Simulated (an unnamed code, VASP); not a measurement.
# Ba2SeO in VASP and in the unnamed code

```
CELL_PARAMETERS angstrom
2.13528 1.23281 7.10328
-2.13528 1.23281 7.10328
0.00000 -2.46561 7.10328
ATOMIC_POSITIONS crystal
O 0.00000 0.00000 0.00000
Se 0.50000 0.50000 0.50000
Ba 0.26373 0.26373 0.26373
Ba 0.73627 0.73627 0.73627
```

Alike in both runs: task single point; functional PBE; k mesh 8 × 8 × 8; no spin polarisation.

|  | VASP | unnamed code |
| --- | --- | --- |
| version | VASP 6.6.1 | unnamed code |
| potentials or method | VASP PAW PBE potentials, release 64 (O, Se, Ba_sv) | plane waves, PAW |
| plane-wave cutoff (eV) | 520 | 420 |
| occupations | gaussian, width 0.01 eV | fixed |
| valence electrons in the cell | 32 | 42 |

```tsv
	VASP	unnamed code	unnamed code less VASP
gap on the k mesh at the Fermi level (eV)	1.65	1.76	+0.109
pressure (GPa)	1.5	0.5	-0.91
traceless stress, the component that is largest in VASP (GPa)	0.13	0.12	-0.010
rms of the force components (eV/Å)	0.050	0.038	-0.0116
```

Atom by atom the forces differ by 0.012 eV/Å (rms over components). VASP's potentials hold 32 valence electrons a cell and the unnamed code's 42, so a difference there can come from the potentials and not from the codes.

Neither program's run includes spin-orbit coupling.

How long it took:

|  | VASP | unnamed code |
| --- | --- | --- |
| wall time | not given | 7.7 s |
| run on | 1 core | 2 threads |
| processor | Intel Xeon 6975P-C (Granite Rapids) | Arm Neoverse V1 |
| launch command | `mpirun -np 1 vasp_std > vasp.out` | `dft run input.yaml --threads 2 --pin off --max-ram 2764MiB --backend cpu --events-out ev --progress --plain --runs-dir out` |

Each time is that of a single run on a shared host, so it is rough. A time includes anything else that the run computed. The unnamed code was a development build.
